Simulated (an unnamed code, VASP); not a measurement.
## One calculation of LiNbO3, two programs

```
CELL_PARAMETERS angstrom
2.56870 1.48304 4.62823
-2.56870 1.48304 4.62823
0.00000 -2.96608 4.62823
ATOMIC_POSITIONS crystal
Li 0.78217 0.78217 0.78217
Li 0.28217 0.28217 0.28217
Nb 0.50018 0.50018 0.50018
Nb 0.00018 0.00018 0.00018
O 0.60799 0.21964 0.86202
O 0.86202 0.60799 0.21964
O 0.10799 0.36202 0.71964
O 0.21964 0.86202 0.60799
O 0.71964 0.10799 0.36202
O 0.36202 0.71964 0.10799
```

Alike in both runs: task single point; functional PBE; k mesh 6 × 6 × 6; non-collinear spin, spin-orbit coupling.

|  | VASP | unnamed code |
| --- | --- | --- |
| version | VASP 6.6.1 | unnamed code |
| potentials or method | VASP PAW PBE potentials, release 64 (Li_sv, Nb_sv, O) | plane waves, PAW |
| plane-wave cutoff (eV) | 520 | 420 |
| occupations | gaussian, width 0.01 eV | fixed |
| valence electrons in the cell | 68 | 68 |

```csv
,VASP,unnamed code,unnamed code less VASP
rms of the force components (eV/Å),0.057,0.057,+0.0001
```

Atom by atom the forces differ by 0.007 eV/Å (rms over components).

Noted on VASP's run: the cutoff is under 1.25 times that of the potentials, so the pressure is a little rough.

Cost of the runs:

- unnamed code: 5.6 s of wall time on 1 NVIDIA H100 GPU, with 2 threads of an AMD EPYC 7R13 (Zen 3).

Each time is that of a single run on a host shared with other jobs, which can slow it. A run may also have computed things that aren't shown. The unnamed code was a development build.
